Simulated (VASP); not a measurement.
# WSe2 (P6_3/mmc) in VASP: single point with PBEsol

Aim: the single point of WSe2 with PBEsol.

All numbers are computed with VASP 6.6.1; they aren't measurements. Logs are shortened: lines on timing, memory, paths and dates and some standing lists are left out, and cuts for length are marked.

### 1 The cell of the first run

It takes space group P6_3/mmc (No. 194, hexagonal). Conventional cell: a = 3.271 Å, b = 3.271 Å, c = 13.221 Å, α = 90.00°, β = 90.00°, γ = 120.00°. W (site symmetry -6m2) has 6 Se at 2.52 Å and 6 W at 3.27 Å within 3.3 Å. Within 3.4 Å of Se (site symmetry 3m) lie 3 W at 2.52 Å and 7 Se at 3.27 to 3.35 Å.

### 2 Single point, PBEsol

Contents of INCAR:

```
SYSTEM = WSe2
ALGO     = Normal         ! electronic algorithm
EDIFF    = 1E-6           ! SCF threshold, eV
ENCUT    = 500            ! plane-wave cutoff, eV
GGA      = PS             ! functional
GGA_COMPAT= .False.      
ISIF     = 2              ! what is computed and relaxed
ISMEAR   = 0              ! smearing method
LASPH    = .True.         ! aspherical terms in the spheres
LCHARG   = .True.         ! write CHGCAR
LELF     = .True.         ! ELF
LREAL    = .False.        ! projectors in reciprocal space
LVHAR    = .True.       
LWAVE    = .False.        ! write WAVECAR
NBANDS   = 64             ! bands
NELM     = 120            ! most SCF steps
PREC     = Accurate       ! precision mode
SIGMA    = 0.05           ! smearing width, eV
```

Contents of KPOINTS:

```
k-points
0
Gamma
  12 12 1
  0 0 0
```

Contents of POSCAR:

```
WSe2
1.0
    3.2711504118      0.0000000000      0.0000000000
   -1.6355752059      2.8328993562      0.0000000000
    0.0000000000      0.0000000000     26.4413344167
W Se
4 8
Direct
    0.3333333333      0.6666666667      0.1250000000
    0.3333333333      0.6666666667      0.6250000000
    0.6666666667      0.3333333333      0.3750000000
    0.6666666667      0.3333333333      0.8750000000
    0.3333333333      0.6666666667      0.3116930813
    0.3333333333      0.6666666667      0.8116930813
    0.6666666667      0.3333333333      0.0616930813
    0.6666666667      0.3333333333      0.5616930813
    0.3333333333      0.6666666667      0.4383069187
    0.3333333333      0.6666666667      0.9383069187
    0.6666666667      0.3333333333      0.1883069187
    0.6666666667      0.3333333333      0.6883069187
```

Potentials or basis: VASP PAW PBE potentials, release 64 (W_sv, Se).

The run is started by

```bash
cat potpaw_PBE.64/W_sv/POTCAR potpaw_PBE.64/Se/POTCAR > POTCAR
mpirun -np 1 vasp_std > vasp.out
```

OUTCAR:

```text
SYSTEM = WSe2
   EDIFF = 1E-6
   ENCUT = 500
   GGA = PS
   ISIF = 2
   ISMEAR = 0
   LASPH = .True.
   LREAL = .False.
   NELM = 120
   PREC = Accurate

 ion  position               nearest neighbor table
   1  0.333  0.667  0.125-   7 2.52  11 2.52   7 2.52  11 2.52   7 2.52  11 2.52
   2  0.333  0.667  0.625-   8 2.52  12 2.52   8 2.52  12 2.52   8 2.52  12 2.52
   3  0.667  0.333  0.375-   5 2.52   9 2.52   5 2.52   9 2.52   5 2.52   9 2.52
   4  0.667  0.333  0.875-   6 2.52  10 2.52   6 2.52  10 2.52   6 2.52  10 2.52
   5  0.333  0.667  0.312-   3 2.52   3 2.52   3 2.52
   6  0.333  0.667  0.812-   4 2.52   4 2.52   4 2.52
   7  0.667  0.333  0.062-   1 2.52   1 2.52   1 2.52
   8  0.667  0.333  0.562-   2 2.52   2 2.52   2 2.52
   9  0.333  0.667  0.438-   3 2.52   3 2.52   3 2.52
  10  0.333  0.667  0.938-   4 2.52   4 2.52   4 2.52
  11  0.667  0.333  0.188-   1 2.52   1 2.52   1 2.52
  12  0.667  0.333  0.688-   2 2.52   2 2.52   2 2.52

  LATTYP: Found a hexagonal cell.
 ALAT       =     3.2711504118
 C/A-ratio  =     8.0831912594

  Lattice vectors:

 A1 = (   3.2711504118,   0.0000000000,   0.0000000000)
 A2 = (  -1.6355752059,   2.8328993562,   0.0000000000)
 A3 = (   0.0000000000,   0.0000000000,  26.4413344167)

Analysis of symmetry for initial positions (statically):
=====================================================================
 Subroutine PRICEL returns following result:

  LATTYP: Found a hexagonal cell.
 ALAT       =     3.2711504118
 C/A-ratio  =     4.0415956297

  Lattice vectors:

 A1 = (   3.2711504118,   0.0000000000,   0.0000000000)
 A2 = (  -1.6355752059,   2.8328993562,   0.0000000000)
 A3 = (   0.0000000000,   0.0000000000,  13.2206672083)

   2 primitive cells build up your supercell.

 Routine SETGRP: Setting up the symmetry group for a
 hexagonal supercell.

 Subroutine GETGRP returns: Found 24 space group operations
 (whereof 12 operations were pure point group operations)
 out of a pool of 24 trial point group operations.

The static configuration has the point symmetry D_3d.
 The point group associated with its full space group is D_6h.

Analysis of symmetry for dynamics (positions and initial velocities):
=====================================================================
 Subroutine PRICEL returns following result:

  LATTYP: Found a hexagonal cell.
 ALAT       =     3.2711504118
 C/A-ratio  =     4.0415956297

  Lattice vectors:

 A1 = (   3.2711504118,   0.0000000000,   0.0000000000)
 A2 = (  -1.6355752059,   2.8328993562,   0.0000000000)
 A3 = (   0.0000000000,   0.0000000000,  13.2206672083)

   2 primitive cells build up your supercell.

 Routine SETGRP: Setting up the symmetry group for a
 hexagonal supercell.

 Subroutine GETGRP returns: Found 24 space group operations
 (whereof 12 operations were pure point group operations)
 out of a pool of 24 trial point group operations.

The dynamic configuration has the point symmetry D_3d.
 The point group associated with its full space group is D_6h.

 Subroutine INISYM returns: Found 24 space group operations
 (whereof 12 operations are pure point group operations),
 and found     2 'primitive' translations

----------------------------------------------------------------------------------------

                                     Primitive cell

  volume of cell :     122.5138

  direct lattice vectors                    reciprocal lattice vectors
     3.271150412  0.000000000  0.000000000     0.305702849  0.176497622  0.000000000
    -1.635575206  2.832899356  0.000000000     0.000000000  0.352995244  0.000000000
     0.000000000  0.000000000 13.220667208     0.000000000  0.000000000  0.075639148

  length of vectors
     3.271150412  3.271150412 13.220667208     0.352995244  0.352995244  0.075639148

  position of ions in fractional coordinates (direct lattice)
     0.333333333  0.666666667  0.250000000
     0.666666667  0.333333333  0.750000000
     0.333333333  0.666666667  0.623386163
     0.666666667  0.333333333  0.123386163
     0.333333333  0.666666667  0.876613837
     0.666666667  0.333333333  0.376613837

  ion indices of the primitive-cell ions
   primitive index   ion index
                 1           1
                 2           3
                 3           5
                 4           7
                 5          10
                 6          11

----------------------------------------------------------------------------------------

 KPOINTS: k-points

Automatic generation of k-mesh.
 Grid dimensions read from file:
 generate k-points for:   12   12    1

 Generating k-lattice:

  Cartesian coordinates                     Fractional coordinates (reciprocal lattice)
     0.025475237  0.014708135  0.000000000     0.083333333  0.000000000  0.000000000
     0.000000000  0.029416270  0.000000000     0.000000000  0.083333333  0.000000000
     0.000000000  0.000000000  0.037819574     0.000000000  0.000000000  1.000000000

  Length of vectors
     0.029416270  0.029416270  0.037819574

  Shift w.r.t. Gamma in fractional coordinates (k-lattice)
     0.000000000  0.000000000  0.000000000

 Subroutine IBZKPT returns following result:
 ===========================================

 Found     19 irreducible k-points:

 Following reciprocal coordinates:
            Coordinates               Weight
  0.000000  0.000000  0.000000      1.000000
  0.083333  0.000000  0.000000      6.000000
  0.166667  0.000000  0.000000      6.000000
  0.250000  0.000000  0.000000      6.000000
  0.333333  0.000000  0.000000      6.000000
  0.416667  0.000000  0.000000      6.000000
[... 11 lines left out ...]
  0.333333  0.250000  0.000000     12.000000
  0.333333  0.333333  0.000000      2.000000
   k-points           NKPTS =     19   k-points in BZ     NKDIM =     19   number of bands    NBANDS=     64
   number of dos      NEDOS =    301   number of ions     NIONS =     12
   total plane-waves  NPLWV = 112896
   dimension x,y,z NGX =    24 NGY =   24 NGZ =  196
   dimension x,y,z NGXF=    48 NGYF=   48 NGZF=  392
   ions per type =               4   8
   NGX,Y,Z   is equivalent  to a cutoff of  12.20, 12.20, 12.32 a.u.
   NGXF,Y,Z  is equivalent  to a cutoff of  24.39, 24.39, 24.65 a.u.
 SYSTEM =  WSe2
   PREC   = accura    normal or accurate (medium, high low for compatibility)
   ISTART =      0    job   : 0-new  1-cont  2-samecut
   ICHARG =      2    charge: 1-file 2-atom 10-const
   ISPIN  =      1    spin polarized calculation?
   LNONCOLLINEAR =      F non collinear calculations
   LSORBIT =      F    spin-orbit coupling
   LASPH  =      T    aspherical Exc in radial PAW
   ENCUT  =  500.0 eV  36.75 Ry    6.06 a.u.   5.96  5.96 48.21*2*pi/ulx,y,z
   NELM   =    120;   NELMIN=  2; NELMDL= -5     # of ELM steps
   EDIFF  = 0.1E-05   stopping-criterion for ELM
   LREAL  =      F    real-space projection
   EDIFFG = 0.1E-04   stopping-criterion for IOM
   NSW    =      0    number of steps for IOM
   IBRION =     -1    ionic relax: 0-MD 1-quasi-New 2-CG
   NFREE  =      0    steps in history (QN), initial steepest desc. (CG)
   ISIF   =      2    stress and relaxation
   ISYM   =      2    0-nonsym 1-usesym 2-fastsym
   POTIM  = 0.5000    time-step for ionic-motion
   TEBEG  =    0.0;   TEEND  =   0.0 temperature during run
   PSTRESS=    0.0 pullay stress
   NELECT =     104.0000    total number of electrons
   NUPDOWN=      -1.0000    fix difference up-down
   EMIN   =  10.00;   EMAX   =-10.00  energy-range for DOS
   EFERMI =   0.00;   METHOD = LEGACY
   ISMEAR =     0;   SIGMA  =   0.05  broadening in eV -4-tet -1-fermi 0-gaus
   EFERMI_NEDOS =   21; number of points for ismear=-14 and -15
   IALGO  =     38    algorithm
   IMIX   =      4    mixing-type and parameters
     AMIX     =   0.40;   BMIX     =  1.00
     AMIX_MAG =   1.60;   BMIX_MAG =  1.00
  volume/ion in A,a.u.               =      20.42       137.79
  Fermi-wavevector in a.u.,A,eV,Ry     =   1.230309  2.324947 20.594604  1.513661
  Thomas-Fermi vector in A             =   2.365163
   LORBIT       =      0    0 simple, 1 ext, 2 COOP (PROOUT), +10 PAW based schemes
   GGA     = PS    functional components
   LHFCALC =     F    Hartree Fock is set to
   AEXX    =    0.0000 exact exchange contribution
   IVDW    =     0    specifies the selected vdW correction
   LEPSILON=     F    determine dielectric tensor
   LRPA    =     F    only Hartree local field effects (RPA)
 non-spin polarized calculation
 Gauss-broadening in eV      SIGMA  =   0.05
  energy-cutoff  :      500.00
  volume of cell :      245.03
 maximum number of plane-waves:      6294
 NGX is ok and might be reduce to    24

 number of electron     103.9999987 magnetization

 Free energy of the ion-electron system (eV)
  ---------------------------------------------------
  ext. energy  EPLUGINS =         0.00000000
  ---------------------------------------------------
  free energy    TOTEN  =       -93.10088048 eV

  energy without entropy =      -93.10088048  energy(sigma->0) =      -93.10088048

 E-fermi :   6.2355     XC(G=0): -10.8343

 val. band max:        5.9522031720   @ k =   0.0000   0.0000   0.0000
 cond. band min:       6.9896191526   @ k =   0.1667   0.1667   0.0000
 fundamental gap:      1.0374159806
 Fermi energy:         6.2355437875

 k-point     1 :       0.0000    0.0000    0.0000
  band No.  band energies     occupation
      1     -68.2201      2.00000
      2     -68.2200      2.00000
      3     -68.2200      2.00000
      4     -68.2200      2.00000
      5     -32.4852      2.00000
      6     -32.4852      2.00000
[... 56 lines left out ...]
     63       8.9702      0.00000
     64       8.9754      0.00000

 k-point     2 :       0.0833    0.0000    0.0000
  band No.  band energies     occupation
      1     -68.2193      2.00000
      2     -68.2193      2.00000
      3     -68.2193      2.00000
      4     -68.2193      2.00000
      5     -32.4819      2.00000
      6     -32.4819      2.00000
[... 56 lines left out ...]
     63       8.7948      0.00000
     64       8.9232      0.00000

 k-point     3 :       0.1667    0.0000    0.0000
  band No.  band energies     occupation
      1     -68.2172      2.00000
      2     -68.2172      2.00000
      3     -68.2172      2.00000
      4     -68.2172      2.00000
      5     -32.4730      2.00000
      6     -32.4730      2.00000
[... 1061 lines left out ...]
     63       9.1384      0.00000
     64       9.1447      0.00000

 k-point    19 :       0.3333    0.3333    0.0000
  band No.  band energies     occupation
      1     -68.2073      2.00000
      2     -68.2073      2.00000
      3     -68.2073      2.00000
      4     -68.2073      2.00000
      5     -32.5223      2.00000
      6     -32.5223      2.00000
[... 56 lines left out ...]
     63       9.2829      0.00000
     64       9.2829      0.00000

------------------------ aborting loop because EDIFF is reached ----------------------------------------

  FORCE on cell =-STRESS in cart. coord.  units (eV):
  Direction    XX          YY          ZZ          XY          YZ          ZX
  --------------------------------------------------------------------------------------
  -------------------------------------------------------------------------------------
  Total        0.5618124      0.5618124      0.8294120      0.0000000     -0.0000000     -0.0000000
  in kB        3.6735578      3.6735578      5.4233279      0.0000000     -0.0000000     -0.0000000
  external PRESSURE =       4.2568145 kB  Pullay stress =       0.0000000 kB

 VOLUME and BASIS-vectors are now :
 -----------------------------------------------------------------------------
  energy-cutoff  :      500.00
  volume of cell :      245.03
      direct lattice vectors                 reciprocal lattice vectors
     3.271150412  0.000000000  0.000000000     0.305702849  0.176497622  0.000000000
    -1.635575206  2.832899356  0.000000000     0.000000000  0.352995244  0.000000000
     0.000000000  0.000000000 26.441334417     0.000000000  0.000000000  0.037819574

 POSITION                                       TOTAL-FORCE (eV/Angst)
 -----------------------------------------------------------------------------------
     -0.00000      1.88860      3.30517         0.000000     -0.000000      0.000000
     -0.00000      1.88860     16.52583         0.000000     -0.000000      0.000000
      1.63558      0.94430      9.91550        -0.000000      0.000000      0.000000
      1.63558      0.94430     23.13617        -0.000000      0.000000      0.000000
     -0.00000      1.88860      8.24158         0.000000     -0.000000     -0.065201
     -0.00000      1.88860     21.46225        -0.000000     -0.000000     -0.065201
      1.63558      0.94430      1.63125        -0.000000      0.000000     -0.065201
      1.63558      0.94430     14.85191        -0.000000      0.000000     -0.065201
     -0.00000      1.88860     11.58942         0.000000     -0.000000      0.065201
     -0.00000      1.88860     24.81009         0.000000     -0.000000      0.065201
      1.63558      0.94430      4.97909         0.000000      0.000000      0.065201
      1.63558      0.94430     18.19975         0.000000      0.000000      0.065201
 -----------------------------------------------------------------------------------
    total drift:                               -0.000000      0.000000     -0.000000

  FREE ENERGIE OF THE ION-ELECTRON SYSTEM (eV)
  ---------------------------------------------------
  free  energy   TOTEN  =       -93.1008804792 eV

  energy  without entropy=      -93.1008804792  energy(sigma->0) =      -93.10088048
```

Run time: 11 min. Hardware: 1 thread of Oxide Virtual Turin-like, shared host; peak memory 0.41 GiB.

Results:

```yaml
Free_energy: -93.1009 eV
Pressure: 0.4 GPa
Largest_force: 0.065 eV/Å
Band_gap_on_the_k_mesh: 1.04 eV
```

Forces in eV/Å, atoms in the order of the input:
```
W    0.000  0.000  0.000
W    0.000  0.000  0.000
W    0.000  0.000  0.000
W    0.000  0.000  0.000
Se   0.000  0.000 -0.065
Se   0.000  0.000 -0.065
Se   0.000  0.000 -0.065
Se   0.000  0.000 -0.065
Se   0.000  0.000  0.065
Se   0.000  0.000  0.065
Se   0.000  0.000  0.065
Se   0.000  0.000  0.065
```

Stress tensor (GPa, compression positive):
```
0.37 0.00 0.00
0.00 0.37 0.00
0.00 0.00 0.54
```

Caveat: the PAW data sets were made with another functional, which shifts forces and pressure a little; spin-orbit coupling is left out, which moves the levels of the heavy elements; this functional lacks dispersion, which binds layers or chains, so the pressure and a relaxed spacing across them are unreliable. A k mesh can miss the band edges.
